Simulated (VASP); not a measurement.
# TiO2 (P4_2/mnm) in VASP: single point with RPBE

Aim: the single point of TiO2 with RPBE.

All numbers are computed with VASP 6.6.1; they aren't measurements. Logs are shortened: lines on timing, memory, paths and dates and some standing lists are left out, and cuts for length are marked.

### Step 1. The cell of the first run

Symmetry: P4_2/mnm, No. 136, tetragonal system. Conventional cell: a = 4.686 Å, b = 4.686 Å, c = 2.981 Å, α = 90.00°, β = 90.00°, γ = 90.00°. Ti (site symmetry mmm) has 6 O at 1.97 to 2.03 Å within 2.6 Å. Within 2.6 Å of O (site symmetry m2m) lie 3 Ti at 1.97 to 2.03 Å and 1 O at 2.57 Å.

### Step 2. Single point, RPBE

The input, INCAR:

```
SYSTEM = TiO2
ALGO     = Normal         ! electronic algorithm
EDIFF    = 1E-6           ! SCF threshold, eV
ENCUT    = 600            ! plane-wave cutoff, eV
GGA      = RP             ! functional
GGA_COMPAT= .FALSE.      
ISIF     = 2              ! what is computed and relaxed
ISMEAR   = 0              ! smearing method
LASPH    = .TRUE.         ! aspherical terms in the spheres
LCHARG   = .TRUE.         ! write CHGCAR
LELF     = .TRUE.         ! ELF
LREAL    = .FALSE.        ! projectors in reciprocal space
LVHAR    = .TRUE.       
LWAVE    = .FALSE.        ! write WAVECAR
NBANDS   = 33             ! bands
NELM     = 120            ! most SCF steps
PREC     = Accurate       ! precision mode
SIGMA    = 0.2            ! smearing width, eV
```

The input, KPOINTS:

```
k-points
0
G
  3 3 5
  0 0 0
```

The input, POSCAR:

```
TiO2
1.0
    4.6860880472      0.0000000000      0.0000000000
    0.0000000000      4.6860880472      0.0000000000
    0.0000000000      0.0000000000      2.9811302505
Ti O
2 4
Direct
    0.0000000000      0.0000000000      0.0000000000
    0.5000000000      0.5000000000      0.5000000000
    0.3059105836      0.3059105836      0.0000000000
    0.1940894164      0.8059105836      0.5000000000
    0.6940894164      0.6940894164      0.0000000000
    0.8059105836      0.1940894164      0.5000000000
```

Potentials or basis: VASP PAW PBE potentials, release 64 (Ti_sv, O).

Started as:

```console
cat potpaw_PBE.64/Ti_sv/POTCAR potpaw_PBE.64/O/POTCAR > POTCAR
mpirun -np 1 vasp_std > vasp.out
```

OUTCAR:

```text
SYSTEM = TiO2
   EDIFF = 1E-6
   ENCUT = 600
   GGA = RP
   ISIF = 2
   ISMEAR = 0
   LASPH = .TRUE.
   LREAL = .FALSE.
   NELM = 120
   PREC = Accurate

 ion  position               nearest neighbor table
   1  0.000  0.000  0.000-   4 1.97   6 1.97   4 1.97   6 1.97   5 2.03   3 2.03
   2  0.500  0.500  0.500-   3 1.97   5 1.97   3 1.97   5 1.97   4 2.03   6 2.03
   3  0.306  0.306  0.000-   2 1.97   2 1.97   1 2.03
   4  0.194  0.806  0.500-   1 1.97   1 1.97   2 2.03
   5  0.694  0.694  0.000-   2 1.97   2 1.97   1 2.03
   6  0.806  0.194  0.500-   1 1.97   1 1.97   2 2.03

  LATTYP: Found a simple tetragonal cell.
 ALAT       =     4.6860880472
 C/A-ratio  =     0.6361660772

  Lattice vectors:

 A1 = (   4.6860880472,   0.0000000000,   0.0000000000)
 A2 = (   0.0000000000,   4.6860880472,   0.0000000000)
 A3 = (   0.0000000000,   0.0000000000,   2.9811302505)

Analysis of symmetry for initial positions (statically):
=====================================================================
 Subroutine PRICEL returns:
 Original cell was already a primitive cell.

 Routine SETGRP: Setting up the symmetry group for a
 simple tetragonal supercell.

 Subroutine GETGRP returns: Found 16 space group operations
 (whereof  8 operations were pure point group operations)
 out of a pool of 16 trial point group operations.

The static configuration has the point symmetry D_2h.
 The point group associated with its full space group is D_4h.

Analysis of symmetry for dynamics (positions and initial velocities):
=====================================================================
 Subroutine PRICEL returns:
 Original cell was already a primitive cell.

 Routine SETGRP: Setting up the symmetry group for a
 simple tetragonal supercell.

 Subroutine GETGRP returns: Found 16 space group operations
 (whereof  8 operations were pure point group operations)
 out of a pool of 16 trial point group operations.

The dynamic configuration has the point symmetry D_2h.
 The point group associated with its full space group is D_4h.

 Subroutine INISYM returns: Found 16 space group operations
 (whereof  8 operations are pure point group operations),
 and found     1 'primitive' translations

[... 85 lines left out ...]
   NELM   =    120;   NELMIN=  2; NELMDL= -5     # of ELM steps
   EDIFF  = 0.1E-05   stopping-criterion for ELM
   LREAL  =      F    real-space projection
   EDIFFG = 0.1E-04   stopping-criterion for IOM
   NSW    =      0    number of steps for IOM
   IBRION =     -1    ionic relax: 0-MD 1-quasi-New 2-CG
   NFREE  =      0    steps in history (QN), initial steepest desc. (CG)
   ISIF   =      2    stress and relaxation
   ISYM   =      2    0-nonsym 1-usesym 2-fastsym
   POTIM  = 0.5000    time-step for ionic-motion
   TEBEG  =    0.0;   TEEND  =   0.0 temperature during run
   PSTRESS=    0.0 pullay stress
   NELECT =      48.0000    total number of electrons
   NUPDOWN=      -1.0000    fix difference up-down
   EMIN   =  10.00;   EMAX   =-10.00  energy-range for DOS
   EFERMI =   0.00;   METHOD = LEGACY
   ISMEAR =     0;   SIGMA  =   0.20  broadening in eV -4-tet -1-fermi 0-gaus
   EFERMI_NEDOS =   21; number of points for ismear=-14 and -15
   IALGO  =     38    algorithm
   IMIX   =      4    mixing-type and parameters
     AMIX     =   0.40;   BMIX     =  1.00
     AMIX_MAG =   1.60;   BMIX_MAG =  1.00
  volume/ion in A,a.u.               =      10.91        73.63
  Fermi-wavevector in a.u.,A,eV,Ry     =   1.476232  2.789674 29.650647  2.179261
  Thomas-Fermi vector in A             =   2.590784
   LORBIT       =      0    0 simple, 1 ext, 2 COOP (PROOUT), +10 PAW based schemes
   GGA     = RP    functional components
   LHFCALC =     F    Hartree Fock is set to
   AEXX    =    0.0000 exact exchange contribution
   IVDW    =     0    specifies the selected vdW correction
   LEPSILON=     F    determine dielectric tensor
   LRPA    =     F    only Hartree local field effects (RPA)
 non-spin polarized calculation
 Gauss-broadening in eV      SIGMA  =   0.20
  energy-cutoff  :      600.00
  volume of cell :       65.46
 maximum number of plane-waves:      2196
 NGX is ok and might be reduce to    40

 number of electron      47.9999977 magnetization

 Free energy of the ion-electron system (eV)
  ---------------------------------------------------
  ext. energy  EPLUGINS =         0.00000000
  ---------------------------------------------------
  free energy    TOTEN  =       -51.21878733 eV

  energy without entropy =      -51.21878733  energy(sigma->0) =      -51.21878733

 E-fermi :   5.3621     XC(G=0): -10.8803

 val. band max:        4.4537414887   @ k =   0.0000   0.0000   0.0000
 cond. band min:       6.3005739253   @ k =   0.0000   0.0000   0.0000
 fundamental gap:      1.8468324366
 Fermi energy:         5.3620696738

 k-point     1 :       0.0000    0.0000    0.0000
  band No.  band energies     occupation
      1     -52.7060      2.00000
      2     -52.6934      2.00000
      3     -28.9015      2.00000
      4     -28.9015      2.00000
      5     -28.7664      2.00000
      6     -28.7664      2.00000
[... 313 lines left out ...]
     32       9.9939      0.00000
     33      10.1765      0.00000

------------------------ aborting loop because EDIFF is reached ----------------------------------------

  FORCE on cell =-STRESS in cart. coord.  units (eV):
  Direction    XX          YY          ZZ          XY          YZ          ZX
  --------------------------------------------------------------------------------------
  -------------------------------------------------------------------------------------
  Total        0.0938305      0.0938305      0.2072384      0.0000000      0.0000000      0.0000000
  in kB        2.2964287      2.2964287      5.0719973      0.0000000      0.0000000      0.0000000
  external PRESSURE =       3.2216182 kB  Pullay stress =       0.0000000 kB

 VOLUME and BASIS-vectors are now :
 -----------------------------------------------------------------------------
  energy-cutoff  :      600.00
  volume of cell :       65.46
      direct lattice vectors                 reciprocal lattice vectors
     4.686088047  0.000000000  0.000000000     0.213397612  0.000000000  0.000000000
     0.000000000  4.686088047  0.000000000     0.000000000  0.213397612  0.000000000
     0.000000000  0.000000000  2.981130251     0.000000000  0.000000000  0.335443243

 POSITION                                       TOTAL-FORCE (eV/Angst)
 -----------------------------------------------------------------------------------
      0.00000      0.00000      0.00000         0.000000     -0.000000      0.000000
      2.34304      2.34304      1.49057         0.000000     -0.000000      0.000000
      1.43352      1.43352      0.00000        -0.019185     -0.019185     -0.000000
      0.90952      3.77657      1.49057         0.019185     -0.019185     -0.000000
      3.25256      3.25256      0.00000         0.019185      0.019185      0.000000
      3.77657      0.90952      1.49057        -0.019185      0.019185      0.000000
 -----------------------------------------------------------------------------------
    total drift:                               -0.000000      0.000000     -0.000000

  FREE ENERGIE OF THE ION-ELECTRON SYSTEM (eV)
  ---------------------------------------------------
  free  energy   TOTEN  =       -51.2187873275 eV

  energy  without entropy=      -51.2187873275  energy(sigma->0) =      -51.21878733
```

stdout:

```text
POSCAR found type information on POSCAR TiO
 POSCAR found :  2 types and       6 ions
 scaLAPACK will be used
 -----------------------------------------------------------------------------
|                                                                             |
|                                                                             |
|     You enforced a specific xc type in the INCAR file but a different       |
|     I HOPE YOU KNOW WHAT YOU ARE DOING!                                     |
|                                                                             |
 -----------------------------------------------------------------------------

 LDA part: xc-table for (Slater+PW92), standard interpolation
 POSCAR, INCAR and KPOINTS ok, starting setup
 FFT: planning ... GRIDC
 FFT: planning ... GRID_SOFT
 FFT: planning ... GRID
 WAVECAR not read
 entering main loop
```

It took 37 s on 1 thread of Intel Xeon (Emerald Rapids), shared host; peak memory 0.19 GiB.

What came out:

- Free energy: -51.2188 eV
- Pressure: 0.3 GPa
- Largest force: 0.027 eV/Å
- Band gap on the k mesh: 1.85 eV

Forces on the atoms (eV/Å):
```
Ti   0.000  0.000  0.000
Ti   0.000  0.000  0.000
O   -0.019 -0.019  0.000
O    0.019 -0.019  0.000
O    0.019  0.019  0.000
O   -0.019  0.019  0.000
```

Caveat: the k points lie up to 0.45 Å⁻¹ apart; the PAW data sets were made with another functional, which shifts forces and pressure a little. A k mesh can miss the band edges.
